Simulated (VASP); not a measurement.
Input of a VASP 6.6.1 run:

Contents of INCAR:

```
PREC     = Accurate       # precision mode
ENCUT    = 520            # plane-wave cutoff, eV
EDIFF    = 1E-6           # SCF threshold, eV
ISMEAR   = 0              # smearing method
SIGMA    = 0.05           # smearing width, eV
LREAL    = False          # projectors in reciprocal space
LASPH    = True           # aspherical terms in the spheres
NELM     = 60             # most SCF steps
ALGO     = Normal         # electronic algorithm
ISIF     = 2              # what is computed and relaxed
LWAVE    = False          # write WAVECAR
LCHARG   = True           # write CHGCAR
LDIPOL   = True         
IDIPOL   = 3            
DIPOL    = 0.5 0.5 0.383
GGA      = PE             # functional
IVDW     = 12             # dispersion correction
LELF     = True           # ELF
LVHAR    = True         
LVACPOTAV= True         
NBANDS   = 35             # bands
```

The input KPOINTS:

```
regular mesh
0
Gamma
  9 9 1
```

File POSCAR:

```
WSe2
1.0
    3.2854929709      0.0000000000      0.0000000000
   -1.6427464855      2.8453203767      0.0000000000
    0.0000000000      0.0000000000     24.2386466774
Se W
4 2
Direct
    0.3333333333      0.6666666667      0.1856539294
    0.3333333333      0.6666666667      0.3246601777
    0.7777777778      0.2222222222      0.4405907426
    0.7777777778      0.2222222222      0.5795969909
    0.6666666667      0.3333333333      0.2551570536
    0.4444444444      0.5555555556      0.5100938667
```

Potentials or basis: VASP PAW PBE potentials, release 64 (Se, W_sv).

Launch:

```bash
$ cat potpaw_PBE.64/Se/POTCAR potpaw_PBE.64/W_sv/POTCAR > POTCAR
$ mpirun -np 1 vasp_std > vasp.out
```

Problem. Predict the band gap on the k mesh.

Solution. 1.10 eV (least direct gap 1.60 eV).

Problem. Predict the dispersion energy per atom.

Solution. -0.412 eV.

Problem. Predict the largest force.

Solution. 0.240 eV/Å.

Forces in eV/Å, atoms in the order of the input:
```
Se  -0.013  0.008 -0.035
Se   0.041 -0.024 -0.235
Se  -0.041  0.024  0.235
Se   0.013 -0.008  0.035
W    0.049 -0.029 -0.026
W   -0.049  0.029  0.026
```

Caveat: the cell differs from its parent crystal (layers slid over each other); spin-orbit coupling is left out, which moves the levels of the heavy elements.

The PBE+D3(BJ) single point behind this (6 atoms in its input) took 2.1 min on one MPI rank of Intel Xeon 6975P-C (Granite Rapids). The host was shared, so the time is rough.
